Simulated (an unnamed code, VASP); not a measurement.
# NaCl: VASP beside the unnamed code

POSCAR

```
NaCl
1.0
    4.8136484338      0.0000000000      0.0000000000
   -2.4068242169      4.1687418286      0.0000000000
    0.0000000000      0.0000000000      5.6790064830
Na Cl
2 2
Direct
    0.3333333333      0.6666666667      0.2500000000
    0.6666666667      0.3333333333      0.7500000000
    0.6666666667      0.3333333333      0.2500000000
    0.3333333333      0.6666666667      0.7500000000
```

INCAR.step1

```
SYSTEM = NaCl
ALGO = Normal
EDIFF = 1E-4
ENCUT = 520
GGA = PE
ISMEAR = 0
LASPH = .True.
LCHARG = .False.
LREAL = .False.
LWAVE = .True.
NBANDS = 22
NELM = 80
PREC = Accurate
SIGMA = 0.01
```

File INCAR.step2:

```
SYSTEM = NaCl
ALGO = Normal
EDIFF = 1E-6
ENCUT = 520
ISIF = 2
ISMEAR = 0
ISTART = 1
LASPH = .True.
LCHARG = .False.
LMIXTAU = .True.
LREAL = .False.
LWAVE = .False.
METAGGA = R2SCAN
NBANDS = 22
NELM = 80
PREC = Accurate
SIGMA = 0.01
```

KPOINTS

```
k-points
0
Gamma
  6 6 4
  0 0 0
```

Input for the unnamed code:

```yaml
crystal:
  lattice:
    - [4.8136484338, 0.0, 0.0]
    - [-2.4068242169, 4.1687418286, 0.0]
    - [0.0, 0.0, 5.679006483]
  atoms:
    - { symbol: Na, position: [0.3333333333, 0.6666666667, 0.25] }
    - { symbol: Na, position: [0.6666666667, 0.3333333333, 0.75] }
    - { symbol: Cl, position: [0.6666666667, 0.3333333333, 0.25] }
    - { symbol: Cl, position: [0.3333333333, 0.6666666667, 0.75] }
kpoints:
  mp_grid: { grid: [6, 6, 4] }
hamiltonian:
  xc: r2scan
scf:
  occupations: { method: fixed }
  n_extra_bands: 5
output:
  forces: true
  stress: true
  eigenvalues: true
```

Alike in both runs: task single point; functional r2SCAN; k mesh 6 × 6 × 4; no spin polarisation.

```csv
,VASP,unnamed code
version,VASP 6.6.1,unnamed code
potentials or method,"VASP PAW PBE potentials, release 64 (Na_pv, Cl)","plane waves, PAW"
plane-wave cutoff (eV),520,500
occupations,"gaussian, width 0.01 eV",fixed
valence electrons in the cell,28,32
```

The unnamed code gave:

- gap on the k mesh at the Fermi level (eV): 5.34
- pressure (GPa): -1.1
- traceless stress, the component that is largest in VASP (GPa): -0.10

Q: Estimate VASP's values.

A: gap on the k mesh at the Fermi level (eV): 5.35; pressure (GPa): -1.3; traceless stress, the component that is largest in VASP (GPa): -0.14.

VASP's potentials were made for PBE, not for r2SCAN. VASP's potentials hold 28 valence electrons a cell and the unnamed code's 32, so a difference there can come from the potentials and not from the codes.

Run times:

- unnamed code: 4 s of wall time on 2 threads of an Arm Neoverse V1, started by `dft run input.yaml --threads 2 --pin off --max-ram 2764MiB --backend cpu --events-out ev --progress --plain --runs-dir out`.

Each run was timed once on a host shared with other jobs, which can slow it. A run may also have computed things that aren't shown. The unnamed code was a development build. These times show the scale of the cost.
